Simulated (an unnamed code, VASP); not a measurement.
## Two plane-wave programs on Na4TiO3

```
CELL_PARAMETERS angstrom
-3.54600 3.54600 4.03422
3.54600 -3.54600 4.03422
3.54600 3.54600 -4.03422
ATOMIC_POSITIONS crystal
Na 0.30191 0.50286 0.50000
Na 0.99714 0.19809 0.50000
Na 0.00286 0.80191 0.50000
Na 0.69809 0.49714 0.50000
Na 0.80191 0.30191 0.79905
Na 0.49714 0.99714 0.79905
Na 0.19809 0.69809 0.20095
Na 0.50286 0.00286 0.20095
Ti 0.50000 0.50000 0.00000
Ti 0.00000 0.00000 0.00000
O 0.34017 0.15983 0.50000
O 0.65983 0.84017 0.50000
O 0.84017 0.34017 0.18034
O 0.25000 0.25000 0.00000
O 0.75000 0.75000 0.00000
O 0.15983 0.65983 0.81966
```

Alike in both runs: functional PBE; k mesh 3 × 3 × 3; occupations gaussian, width 0.15 eV; collinear spin.

The unnamed code relaxed the structure, and its values are those at the end. VASP's run is a single point on that final structure, the one shown.

|  | VASP | unnamed code |
| --- | --- | --- |
| version | VASP 6.6.1 | unnamed code |
| potentials or method | VASP PAW PBE potentials, release 64 (Na_pv, Ti_sv, O) | scalar-relativistic, plane waves, PAW |
| plane-wave cutoff (eV) | 520 | 420 |
| valence electrons in the cell | 116 | 132 |

```tsv
	VASP	unnamed code	unnamed code less VASP
gap on the k mesh at the Fermi level (eV)	none	none	-
pressure (GPa)	0.1	0.0	-0.12
rms of the force components (eV/Å)	0.005	0.003	-0.0023
net moment per atom (μB)	0.21	0.21	0.000
size of the moment on the site where the two differ most (μB)	1.37	1.04	-0.327
```

Site moments also hang on the region over which each program counts them. A gap of «none» marks a metal or a gap that the smearing closes. VASP's potentials hold 116 valence electrons a cell and the unnamed code's 132, so a difference there can come from the potentials and not from the codes.

The k mesh is coarse, so the values compare programs but aren't converged.

Run times:

- unnamed code: 211 s of wall time on 1 thread of an Intel Xeon at 2.7 GHz, started by `dft run input.yaml --threads 1 --pin off --max-ram 2560MiB --backend cpu --events-out ev --progress --plain --runs-dir out`.

Each time is that of a single run on a host shared with other jobs, which can slow it. The unnamed code's time covers its whole relaxation, of 9 steps. The unnamed code was a development build. These times show the scale of the cost.
